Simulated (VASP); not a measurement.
MnI2, 3 atoms in the cell. The structure is trigonal, space group P-3m1 (No. 164). Conventional cell: a = 4.165 Å, b = 4.165 Å, c = 6.829 Å, α = 90.00°, β = 90.00°, γ = 120.00°. Within 3.9 Å of Mn (site symmetry -3m) lie 6 I at 2.95 Å. I (site symmetry 3m) has 3 Mn at 2.95 Å within 3.9 Å. 

```yaml
Program: VASP 6.6.1
Task: single point
Functional: PBEsol
Potentials_or_basis: VASP PAW PBE potentials, release 64 (Mn_pv, I)
Cutoff: 520 eV
k_mesh: 9 × 9 × 5
Occupations: gaussian, width 0.1658 eV
Spin: no spin polarisation
Dipole_correction: no
k_mesh_for_the_DOS: 14 × 14 × 8
Occupations_for_the_DOS: tetrahedron
Further_INCAR_settings: ALGO = Normal; EDIFF = 1e-06; NBANDS = 20
```

Potentials or basis: VASP PAW PBE potentials, release 64 (Mn_pv, I).

Launch:

```sh
$ cat potpaw_PBE.64/Mn_pv/POTCAR potpaw_PBE.64/I/POTCAR > POTCAR
$ cp INCAR.step1 INCAR
$ cp KPOINTS.step1 KPOINTS
$ mpirun -np 1 vasp_std > vasp.out
$ cp INCAR.step2 INCAR
$ cp KPOINTS.step2 KPOINTS
$ mpirun -np 1 vasp_std > vasp.out
```

Hardware: 1 thread of Intel Xeon 8481C, with other jobs on the host.

How long does it take, and how much memory?

It took 7.9 min on 1 thread of Intel Xeon 8481C, on a shared host, peak memory 0.88 GiB. Counts: k points 429.
